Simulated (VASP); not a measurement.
# GaP in VASP: notebook

The runs below take GaP through single point, with PBE+D3(BJ).

Everything below comes from runs of VASP 6.6.1. Logs are shortened: lines on timing, memory, paths and dates and some standing lists are left out, and cuts for length are marked.

## 1. The cell of the first run

The cell holds a slab with vacuum, 4 atoms: a = 3.881 Å, b = 3.881 Å, c = 18.291 Å, α = 90.00°, β = 90.00°, γ = 120.00°.

## 2. Single point, PBE+D3(BJ) (layers slid over each other)

Input file INCAR:

```
PREC = Accurate
ENCUT = 400
EDIFF = 1E-6
ISMEAR = 0
SIGMA = 0.05
LREAL = F
LASPH = T
NELM = 120
ALGO = Normal
ISIF = 2
LWAVE = F
LCHARG = F
LDIPOL = T
IDIPOL = 3
DIPOL = 0.5 0.5 0.381
GGA = PE
IVDW = 12
NBANDS = 26
GGA_COMPAT = F
NELMDL = -8
```

Input file KPOINTS:

```
regular mesh
0
Gamma
  9 9 1
```

Input file POSCAR:

```
GaP
1.0
    3.8810979877      0.0000000000      0.0000000000
   -1.9405489939      3.3611294519      0.0000000000
    0.0000000000      0.0000000000     18.2908083458
Ga P
2 2
Direct
    0.3333333333      0.6666666667      0.2676428554
    1.3333333333     -0.3333333333      0.5166971392
    0.6666666667      0.3333333333      0.2460252119
    1.0000000000      0.0000000000      0.4950794958
```

Potentials or basis: VASP PAW PBE potentials, release 64 (Ga_d, P).

Launch:

```bash
$ cat potpaw_PBE.64/Ga_d/POTCAR potpaw_PBE.64/P/POTCAR > POTCAR
$ mpirun -np 1 vasp_std > vasp.out
```

OUTCAR:

```text
PREC = Accurate
   ENCUT = 400
   EDIFF = 1E-6
   ISMEAR = 0
   LREAL = F
   LASPH = T
   NELM = 120
   ISIF = 2
   GGA = PE
   IVDW = 12
   NELMDL = -8
 IVDW          = 12

 ion  position               nearest neighbor table
   1  0.333  0.667  0.268-   3 2.28   3 2.28   3 2.28
   2  0.333  0.667  0.517-   4 2.28   4 2.28   4 2.28
   3  0.667  0.333  0.246-   1 2.28   1 2.28   1 2.28
   4  0.000  0.000  0.495-   2 2.28   2 2.28   2 2.28

  LATTYP: Found a hexagonal cell.
 ALAT       =     3.8810979877
 C/A-ratio  =     4.7127922057

  Lattice vectors:

 A1 = (   3.8810979877,   0.0000000000,   0.0000000000)
 A2 = (  -1.9405489939,   3.3611294519,   0.0000000000)
 A3 = (   0.0000000000,   0.0000000000,  18.2908083458)

Analysis of symmetry for initial positions (statically):
=====================================================================
 Subroutine PRICEL returns:
 Original cell was already a primitive cell.

 Routine SETGRP: Setting up the symmetry group for a
 hexagonal supercell.

 Subroutine GETGRP returns: Found  6 space group operations
 (whereof  6 operations were pure point group operations)
 out of a pool of 24 trial point group operations.

The static configuration has the point symmetry C_3v.

Analysis of symmetry for dynamics (positions and initial velocities):
=====================================================================
 Subroutine PRICEL returns:
 Original cell was already a primitive cell.

 Routine SETGRP: Setting up the symmetry group for a
 hexagonal supercell.

 Subroutine GETGRP returns: Found  6 space group operations
 (whereof  6 operations were pure point group operations)
 out of a pool of 24 trial point group operations.

The dynamic configuration has the point symmetry C_3v.

 Subroutine INISYM returns: Found  6 space group operations
 (whereof  6 operations are pure point group operations),
 and found     1 'primitive' translations

----------------------------------------------------------------------------------------

                                     Primitive cell

  volume of cell :     238.6013

  direct lattice vectors                    reciprocal lattice vectors
     3.881097988  0.000000000  0.000000000     0.257659045  0.148759519  0.000000000
    -1.940548994  3.361129452  0.000000000     0.000000000  0.297519038  0.000000000
     0.000000000  0.000000000 18.290808346     0.000000000  0.000000000  0.054672269

  length of vectors
     3.881097988  3.881097988 18.290808346     0.297519038  0.297519038  0.054672269

  position of ions in fractional coordinates (direct lattice)
     0.333333333  0.666666667  0.267642855
     0.333333333  0.666666667  0.516697139
     0.666666667  0.333333333  0.246025212
     0.000000000  0.000000000  0.495079496

  ion indices of the primitive-cell ions
   primitive index   ion index
                 1           1
                 2           2
                 3           3
                 4           4

----------------------------------------------------------------------------------------

 KPOINTS: regular mesh

Automatic generation of k-mesh.
 Grid dimensions read from file:
 generate k-points for:    9    9    1

 Generating k-lattice:

  Cartesian coordinates                     Fractional coordinates (reciprocal lattice)
     0.028628783  0.016528835  0.000000000     0.111111111  0.000000000  0.000000000
     0.000000000  0.033057671  0.000000000     0.000000000  0.111111111  0.000000000
     0.000000000  0.000000000  0.054672269     0.000000000  0.000000000  1.000000000

  Length of vectors
     0.033057671  0.033057671  0.054672269

  Shift w.r.t. Gamma in fractional coordinates (k-lattice)
     0.000000000  0.000000000  0.000000000

 Subroutine IBZKPT returns following result:
 ===========================================

 Found     12 irreducible k-points:

 Following reciprocal coordinates:
            Coordinates               Weight
  0.000000  0.000000  0.000000      1.000000
  0.111111 -0.000000  0.000000      6.000000
  0.222222  0.000000  0.000000      6.000000
  0.333333 -0.000000  0.000000      6.000000
  0.444444  0.000000  0.000000      6.000000
  0.111111  0.111111  0.000000      6.000000
  0.222222  0.111111  0.000000     12.000000
  0.333333  0.111111  0.000000     12.000000
  0.444444  0.111111  0.000000      6.000000
  0.222222  0.222222  0.000000      6.000000
  0.333333  0.222222  0.000000     12.000000
  0.333333  0.333333  0.000000      2.000000
   k-points           NKPTS =     12   k-points in BZ     NKDIM =     12   number of bands    NBANDS=     26
   number of dos      NEDOS =    301   number of ions     NIONS =      4
   total plane-waves  NPLWV =  94080
   dimension x,y,z NGX =    28 NGY =   28 NGZ =  120
   dimension x,y,z NGXF=    56 NGYF=   56 NGZF=  240
   ions per type =               2   2
   NGX,Y,Z   is equivalent  to a cutoff of  11.99, 11.99, 10.91 a.u.
   NGXF,Y,Z  is equivalent  to a cutoff of  23.99, 23.99, 21.81 a.u.
 SYSTEM =  unknown system
   PREC   = accura    normal or accurate (medium, high low for compatibility)
   ISTART =      0    job   : 0-new  1-cont  2-samecut
   ICHARG =      2    charge: 1-file 2-atom 10-const
   ISPIN  =      1    spin polarized calculation?
   LNONCOLLINEAR =      F non collinear calculations
   LSORBIT =      F    spin-orbit coupling
   LASPH  =      T    aspherical Exc in radial PAW
   ENCUT  =  400.0 eV  29.40 Ry    5.42 a.u.   6.33  6.33 29.83*2*pi/ulx,y,z
   NELM   =    120;   NELMIN=  2; NELMDL= -8     # of ELM steps
   EDIFF  = 0.1E-05   stopping-criterion for ELM
   LREAL  =      F    real-space projection
   EDIFFG = 0.1E-04   stopping-criterion for IOM
   NSW    =      0    number of steps for IOM
   IBRION =     -1    ionic relax: 0-MD 1-quasi-New 2-CG
   NFREE  =      0    steps in history (QN), initial steepest desc. (CG)
   ISIF   =      2    stress and relaxation
   ISYM   =      2    0-nonsym 1-usesym 2-fastsym
   POTIM  = 0.5000    time-step for ionic-motion
   TEBEG  =    0.0;   TEEND  =   0.0 temperature during run
   PSTRESS=    0.0 pullay stress
   NELECT =      36.0000    total number of electrons
   NUPDOWN=      -1.0000    fix difference up-down
   EMIN   =  10.00;   EMAX   =-10.00  energy-range for DOS
   EFERMI =   0.00;   METHOD = LEGACY
   ISMEAR =     0;   SIGMA  =   0.05  broadening in eV -4-tet -1-fermi 0-gaus
   EFERMI_NEDOS =   21; number of points for ismear=-14 and -15
   IALGO  =     38    algorithm
   IMIX   =      4    mixing-type and parameters
     AMIX     =   0.40;   BMIX     =  1.00
     AMIX_MAG =   1.60;   BMIX_MAG =  1.00
  volume/ion in A,a.u.               =      59.65       402.54
  Fermi-wavevector in a.u.,A,eV,Ry     =   0.871535  1.646962 10.334618  0.759573
  Thomas-Fermi vector in A             =   1.990656
   LORBIT       =      0    0 simple, 1 ext, 2 COOP (PROOUT), +10 PAW based schemes
   GGA     = PE    functional components
   LHFCALC =     F    Hartree Fock is set to
   AEXX    =    0.0000 exact exchange contribution
   IVDW    =    12    specifies the selected vdW correction
   LEPSILON=     F    determine dielectric tensor
   LRPA    =     F    only Hartree local field effects (RPA)
 non-spin polarized calculation
 Gauss-broadening in eV      SIGMA  =   0.05
  energy-cutoff  :      400.00
  volume of cell :      238.60
 maximum number of plane-waves:      4367
 NGX is ok and might be reduce to    28
   NGX = 13   NGY = 13   NGZ = 59

 number of electron      35.9999987 magnetization

 dipolmoment           0.000000      0.000000     -0.111271 electrons x Angstroem

 Free energy of the ion-electron system (eV)
  ---------------------------------------------------
  ext. energy  EPLUGINS =         0.00000000
  ---------------------------------------------------
  free energy    TOTEN  =       -16.53291107 eV

  energy without entropy =      -16.53291107  energy(sigma->0) =      -16.53291107

 E-fermi :  -1.5138     XC(G=0):  -4.3284

 val. band max:       -1.7258012817   @ k =   0.3333   0.3333   0.0000
 cond. band min:      -0.7114170628   @ k =   0.0000   0.0000   0.0000
 fundamental gap:      1.0143842189
 Fermi energy:        -1.5138485761

 k-point     1 :       0.0000    0.0000    0.0000
  band No.  band energies     occupation
      1     -16.9943      2.00000
      2     -16.8607      2.00000
      3     -16.8607      2.00000
      4     -16.7999      2.00000
      5     -16.7999      2.00000
      6     -16.2398      2.00000
[... 18 lines left out ...]
     25       3.1761      0.00000
     26       3.1761      0.00000

 k-point     2 :       0.1111   -0.0000    0.0000
  band No.  band energies     occupation
      1     -16.9877      2.00000
      2     -16.8642      2.00000
      3     -16.8566      2.00000
      4     -16.8018      2.00000
      5     -16.7978      2.00000
      6     -16.2332      2.00000
[... 18 lines left out ...]
     25       3.1621      0.00000
     26       3.2936      0.00000

 k-point     3 :       0.2222    0.0000    0.0000
  band No.  band energies     occupation
      1     -16.9735      2.00000
      2     -16.8713      2.00000
      3     -16.8482      2.00000
      4     -16.8067      2.00000
      5     -16.7908      2.00000
      6     -16.2190      2.00000
[... 18 lines left out ...]
     25       3.8810      0.00000
     26       4.1928      0.00000

 k-point     4 :       0.3333   -0.0000    0.0000
  band No.  band energies     occupation
      1     -16.9632      2.00000
      2     -16.8753      2.00000
      3     -16.8419      2.00000
      4     -16.8118      2.00000
      5     -16.7793      2.00000
      6     -16.2086      2.00000
[... 18 lines left out ...]
     25       4.8469      0.00000
     26       5.5711      0.00000

 k-point     5 :       0.4444    0.0000    0.0000
  band No.  band energies     occupation
      1     -16.9605      2.00000
      2     -16.8751      2.00000
      3     -16.8394      2.00000
      4     -16.8147      2.00000
      5     -16.7702      2.00000
      6     -16.2059      2.00000
[... 18 lines left out ...]
     25       5.4778      0.00000
     26       5.8980      0.00000

 k-point     6 :       0.1111    0.1111    0.0000
  band No.  band energies     occupation
      1     -16.9769      2.00000
      2     -16.8698      2.00000
      3     -16.8504      2.00000
      4     -16.8050      2.00000
      5     -16.7935      2.00000
      6     -16.2224      2.00000
[... 18 lines left out ...]
     25       3.3203      0.00000
     26       3.9883      0.00000

 k-point     7 :       0.2222    0.1111    0.0000
  band No.  band energies     occupation
      1     -16.9633      2.00000
      2     -16.8762      2.00000
      3     -16.8441      2.00000
      4     -16.8095      2.00000
      5     -16.7848      2.00000
      6     -16.2088      2.00000
[... 18 lines left out ...]
     25       3.9366      0.00000
     26       4.4538      0.00000

 k-point     8 :       0.3333    0.1111    0.0000
  band No.  band energies     occupation
      1     -16.9555      2.00000
      2     -16.8780      2.00000
      3     -16.8411      2.00000
      4     -16.8129      2.00000
      5     -16.7754      2.00000
      6     -16.2009      2.00000
[... 18 lines left out ...]
     25       5.1173      0.00000
     26       5.2836      0.00000

 k-point     9 :       0.4444    0.1111    0.0000
  band No.  band energies     occupation
      1     -16.9538      2.00000
      2     -16.8775      2.00000
      3     -16.8405      2.00000
      4     -16.8140      2.00000
      5     -16.7714      2.00000
      6     -16.1992      2.00000
[... 18 lines left out ...]
     25       5.1056      0.00000
     26       5.5557      0.00000

 k-point    10 :       0.2222    0.2222    0.0000
  band No.  band energies     occupation
      1     -16.9499      2.00000
      2     -16.8816      2.00000
      3     -16.8424      2.00000
      4     -16.8113      2.00000
      5     -16.7791      2.00000
      6     -16.1953      2.00000
[... 18 lines left out ...]
     25       4.0599      0.00000
     26       4.3957      0.00000

 k-point    11 :       0.3333    0.2222    0.0000
  band No.  band energies     occupation
      1     -16.9407      2.00000
      2     -16.8841      2.00000
      3     -16.8427      2.00000
      4     -16.8118      2.00000
      5     -16.7767      2.00000
      6     -16.1861      2.00000
[... 18 lines left out ...]
     25       4.6911      0.00000
     26       5.1795      0.00000

 k-point    12 :       0.3333    0.3333    0.0000
  band No.  band energies     occupation
      1     -16.9315      2.00000
      2     -16.8886      2.00000
      3     -16.8437      2.00000
      4     -16.8106      2.00000
      5     -16.7789      2.00000
      6     -16.1769      2.00000
[... 18 lines left out ...]
     25       5.1536      0.00000
     26       5.5043      0.00000

------------------------ aborting loop because EDIFF is reached ----------------------------------------

 vacuum level on the upper side and lower side of the slab       (xc-potential included)        -0.788         0.682

 Edisp (eV)   -0.65347

 E8    (eV) :    -0.2830

  FORCE on cell =-STRESS in cart. coord.  units (eV):
  Direction    XX          YY          ZZ          XY          YZ          ZX
  --------------------------------------------------------------------------------------
  -------------------------------------------------------------------------------------
  Total      -0.28309    -0.28309    -0.57645     0.00000     0.00000     0.00000
  in kB      -1.90090    -1.90090    -3.87082     0.00000     0.00000     0.00000
  external pressure =       -2.56 kB  Pullay stress =        0.00 kB

 VOLUME and BASIS-vectors are now :
 -----------------------------------------------------------------------------
  energy-cutoff  :      400.00
  volume of cell :      238.60
      direct lattice vectors                 reciprocal lattice vectors
     3.881097988  0.000000000  0.000000000     0.257659045  0.148759519  0.000000000
    -1.940548994  3.361129452  0.000000000     0.000000000  0.297519038  0.000000000
     0.000000000  0.000000000 18.290808346     0.000000000  0.000000000  0.054672269

 POSITION                                       TOTAL-FORCE (eV/Angst)
 -----------------------------------------------------------------------------------
     -0.00000      2.24075      4.89540        -0.000000     -0.000000      0.074347
     -0.00000      2.24075      9.45081         0.000000      0.000000     -0.027614
      1.94055      1.12038      4.50000        -0.000000     -0.000000      0.030568
      0.00000      0.00000      9.05540        -0.000000     -0.000000     -0.077301
 -----------------------------------------------------------------------------------
    total drift:                               -0.000006      0.000003     -0.000580

  FREE ENERGIE OF THE ION-ELECTRON SYSTEM (eV)
  ---------------------------------------------------
  free  energy   TOTEN  =       -17.1863770807 eV

  energy  without entropy=      -17.1863770807  energy(sigma->0) =      -17.18637708

 vacuum level on the upper side and lower side of the slab         2.397         3.956
```

It took 2 min on 1 thread of Intel Xeon (Emerald Rapids), shared host; peak memory 0.31 GiB.

Results:

- Free energy: -17.1864 eV
- Largest force: 0.077 eV/Å
- Band gap on the k mesh: 1.01 eV (least direct gap 1.30 eV)
- Dispersion energy per atom: -0.163 eV

Forces in eV/Å, atoms in the order of the input:
```
Ga   0.000  0.000  0.074
Ga   0.000  0.000 -0.028
P    0.000  0.000  0.031
P    0.000  0.000 -0.077
```

Caveat: the cell differs from its parent crystal (layers slid over each other).

## 3. Single point, PBE+D3(BJ) (layers slid over each other)

Input file INCAR:

```
SYSTEM = GaP
PREC = Accurate ; ENCUT = 400
EDIFF = 1E-6 ; ISMEAR = 0
SIGMA = 0.05 ; LREAL = .False.
LASPH = .True. ; NELM = 120
ALGO = Normal ; ISIF = 2
LWAVE = .False. ; LCHARG = .False.
LDIPOL = .True. ; IDIPOL = 3
DIPOL = 0.5 0.5 0.409 ; GGA = PE
IVDW = 12 ; NBANDS = 26
GGA_COMPAT = .False. ; NELMDL = -8
```

Input file KPOINTS:

```
regular mesh
0
Gamma
  9 9 1
  0 0 0
```

Input file POSCAR:

```
GaP
1.0
    3.8810979877      0.0000000000      0.0000000000
   -1.9405489939      3.3611294519      0.0000000000
    0.0000000000      0.0000000000     18.2908083458
Ga P
2 2
Direct
    0.3333333333      0.6666666667      0.2676428554
    1.3333333333     -0.3333333333      0.5713694085
    0.6666666667      0.3333333333      0.2460252119
    1.0000000000      0.0000000000      0.5497517651
```

Potentials or basis: VASP PAW PBE potentials, release 64 (Ga_d, P).

Launch:

```bash
$ cat potpaw_PBE.64/Ga_d/POTCAR potpaw_PBE.64/P/POTCAR > POTCAR
$ mpirun -np 1 vasp_std > vasp.out
```

Run time: 1.8 min. Hardware: 1 thread of Intel Xeon (Emerald Rapids), shared host; peak memory 0.31 GiB.

The run converged. Its results:

```
Free energy                : -17.1090 eV
Largest force              : 0.037 eV/Å
Band gap on the k mesh     : 0.98 eV (least direct gap 1.39 eV)
Dispersion energy per atom : -0.146 eV
```

Forces on the atoms (eV/Å):
```
Ga   0.000  0.000  0.037
Ga   0.000  0.000 -0.016
P    0.000  0.000  0.015
P    0.000  0.000 -0.035
```

Levels at points of the mesh, in eV from the valence-band top:
| k point | band 14 | band 15 | band 16 | band 17 | band 18 | band 19 | band 20 | band 21 | band 22 | band 23 |
| --- | --- | --- | --- | --- | --- | --- | --- | --- | --- | --- |
| (0.00, 0.00, 0.00) | -2.29 | -1.21 | -1.21 | -0.42 | -0.42 | 0.98 | 1.77 | 2.98 | 4.04 | 4.11 |

Caveat: the cell differs from its parent crystal (layers slid over each other).
